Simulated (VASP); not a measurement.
NiO:

```
Ni O
1.0
     0.00000    2.09131    2.09131
     4.18262    2.09131    2.09131
     4.18262    4.18262    0.00000
Ni O
2 2
Cartesian
  0.0000 0.0000 0.0000
  2.0913 2.0913 0.0000
  2.0913 2.0913 2.0913
  4.1826 4.1826 2.0913
```

Base run:

| Quantity | Value |
| --- | --- |
| Program | VASP 6.6.1 |
| Functional | PBEsol |
| Potentials or basis | VASP PAW PBE potentials, release 64 (Ni, O) |
| Cutoff | 600 eV |
| k mesh | 9 × 9 × 9 |
| Occupations | gaussian, width 0.05 eV |
| Spin | collinear spin, ferromagnetic start |
| Starting moments | [1.74, 1.74, 0.17, 0.17] μB |
| Fixed moment | 3.6 μB |
| Hubbard terms | Ni d U = 5.5 eV |

Its results: pressure -9.1 GPa; net moment 3.60 μB per cell; site moments Ni +1.67; O +0.13 μB.

Q: The run is repeated on the same cell with these changes: fixed moment from 3.6 μB to none; moments at the start from [1.74, 1.74, 0.17, 0.17] to [1.7, 1.7, 0.23, 0.23]. What comes out?

A: Pressure -7.7 GPa; net moment 4.00 μB per cell; site moments Ni +1.79; O +0.20 μB.

Caveats: the cell stands under tension; the PAW data sets were made with another functional, which shifts forces and pressure a little; the total moment is fixed, so each spin has its own Fermi level and the state may be an excited one (at least some runs).

Timing: of two timed runs behind this (PBEsol+U single point; inputs of 4 atoms), the shorter needed 6.4 min of wall time and the longer 8.1 min, on one MPI rank of virtual AMD Turin. Launch command: `mpirun -np 1 vasp_std > vasp.out`. The hosts were shared, so the times are rough.
